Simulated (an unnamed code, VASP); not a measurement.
## One calculation of CuI, two programs

File INCAR:

```
PREC = Accurate ; ENCUT = 520
EDIFF = 1E-6 ; ISMEAR = -1
SIGMA = 0.1 ; LREAL = F
LASPH = T ; NELM = 150
ALGO = Normal ; ISIF = 2
LWAVE = F ; LCHARG = F
ISPIN = 2 ; MAGMOM = 1 1 0 0
LORBIT = 11 ; LMAXMIX = 4
LDAU = T ; LDAUTYPE = 2
LDAUL = 2 -1 ; LDAUU = 6.9 0
LDAUJ = 0 0 ; LDAUPRINT = 1
GGA = PE ; NBANDS = 30
```

Contents of KPOINTS:

```
regular mesh
0
Gamma
  6 6 6
```

POSCAR

```
CuI
1.0
    6.0630000000      3.0315000000      3.0315000000
    3.0315000000      6.0630000000      3.0315000000
    3.0315000000      3.0315000000      6.0630000000
Cu I
2 2
Direct
    0.3750000000      0.3750000000      0.3750000000
    0.8750000000      0.8750000000      0.8750000000
    0.0000000000      0.0000000000      0.0000000000
    0.5000000000      0.5000000000      0.5000000000
```

Input for the unnamed code:

```yaml
crystal:
  lattice:
    - [6.063, 3.0315, 3.0315]
    - [3.0315, 6.063, 3.0315]
    - [3.0315, 3.0315, 6.063]
  atoms:
    - { symbol: Cu, position: [0.375, 0.375, 0.375], spin: 1.0 }
    - { symbol: Cu, position: [0.875, 0.875, 0.875], spin: 1.0 }
    - { symbol: I, position: [0.0, 0.0, 0.0] }
    - { symbol: I, position: [0.5, 0.5, 0.5] }
magnetization:
  spin_polarized: true
hamiltonian:
  xc: pbe
  pseudopotentials: { kind: paw }
  hubbard: { sites: [{ species: Cu, l: d, u_eff: 6.9 }] }
basis:
  ecutwfc: 420
kpoints:
  mp_grid: { grid: [6, 6, 6] }
scf:
  occupations: { method: fermi_dirac, width: 0.1 }
  lower_state_search: "off"
output:
  forces: true
  stress: true
```

Alike in both runs: task single point; functional PBE; k mesh 6 × 6 × 6; occupations fermi-dirac, width 0.1 eV; collinear spin; Hubbard terms Cu d U = 6.9 eV.

```csv
,VASP,unnamed code
version,VASP 6.6.1,unnamed code
potentials or method,"VASP PAW PBE potentials, release 64 (Cu, I), cutoff 520 eV","PAW, plane waves, scalar-relativistic"
valence electrons in the cell,36,72
```

```csv
,VASP,unnamed code,unnamed code less VASP
pressure (GPa),1.2,1.5,+0.30
net moment per atom (μB),0.00,0.00,0.000
```

The programs project onto different local orbitals, so the same U acts differently, and such runs can settle in different states. VASP's potentials hold 36 valence electrons a cell and the unnamed code's 72, so a difference there can come from the potentials and not from the codes. The unnamed code's warnings: seeded moment not kept.

Neither program's run includes spin-orbit coupling.
